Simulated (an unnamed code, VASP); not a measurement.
# NaSc: VASP beside the unnamed code

The input INCAR:

```
SYSTEM = NaSc
PREC = Accurate
ENCUT = 600
EDIFF = 1E-6
ISMEAR = 0
SIGMA = 0.1
LREAL = .FALSE.
LASPH = .TRUE.
NELM = 60
ALGO = Fast
ISIF = 3
LWAVE = .FALSE.
LCHARG = .FALSE.
GGA = PE
IBRION = 2
NSW = 100
EDIFFG = -0.01
```

KPOINTS

```
Automatic mesh
0
G
  10 10 10
  0 0 0
```

File POSCAR:

```
NaSc
1.0
    0.0000000000      3.8596149206      3.8596149206
    3.8596149206      0.0000000000      3.8596149206
    3.8596149206      3.8596149206      0.0000000000
Na Sc
2 2
Direct
    0.0000000000      0.0000000000      0.0000000000
    0.2500000000      0.2500000000      0.2500000000
    0.5000000000      0.5000000000      0.5000000000
    0.7500000000      0.7500000000      0.7500000000
```

Input for the unnamed code:

```yaml
crystal:
  lattice:
    - [0.0, 3.8596149206, 3.8596149206]
    - [3.8596149206, 0.0, 3.8596149206]
    - [3.8596149206, 3.8596149206, 0.0]
  atoms:
    - { symbol: Na, position: [0.0, 0.0, 0.0] }
    - { symbol: Na, position: [0.25, 0.25, 0.25] }
    - { symbol: Sc, position: [0.5, 0.5, 0.5] }
    - { symbol: Sc, position: [0.75, 0.75, 0.75] }
basis:
  ecutwfc: 420
kpoints:
  mp_grid: { grid: [10, 10, 10] }
hamiltonian:
  xc: pbe
scf:
  occupations: { method: gaussian, width: 0.1 }
output:
  forces: true
  stress: true
  eigenvalues: true
relax:
  adjacent_minimum: "off"
  f_tol: 0.01
  max_steps: 80
  cell: { stress_tol: 0.05 }
```

Alike in both runs: task relaxation of cell and atoms; functional PBE; k mesh 10 × 10 × 10; occupations gaussian, width 0.1 eV; no spin polarisation.

|  | VASP | unnamed code |
| --- | --- | --- |
| version | VASP 6.6.1 | unnamed code |
| potentials or method | VASP PAW PBE potentials, release 64 (Na_pv, Sc_sv) | scalar-relativistic, plane waves, PAW |
| plane-wave cutoff (eV) | 600 | 420 |
| valence electrons in the cell | 36 | 40 |

```tsv
	VASP	unnamed code	unnamed code less VASP
gap on the k mesh at the Fermi level, each at its own relaxed structure (eV)	none	none	-
relaxed volume (Å³/atom)	28.79	28.75	-0.043
relaxed length of the cell vector where the two differ most in proportion (Å)	5.461	5.458	-0.0028
```

A gap of «none» marks a metal or a gap that the smearing closes. VASP's potentials hold 36 valence electrons a cell and the unnamed code's 40, so a difference there can come from the potentials and not from the codes.

Cost of the runs:

|  | VASP | unnamed code |
| --- | --- | --- |
| wall time | not given | 15 s |
| run on | 1 core | 1 thread |
| processor | Intel Xeon 8259CL | Arm Neoverse V1 |
| launch command | `mpirun -np 1 vasp_std > vasp.out` | `dft run input.yaml --threads 1 --pin off --max-ram 2560MiB --backend cpu --events-out ev --progress --plain --runs-dir out` |

Each run was timed once on a shared host, so it is rough. The unnamed code's time covers its whole relaxation, of 2 steps. The unnamed code was a development build. These times show the scale of the cost.
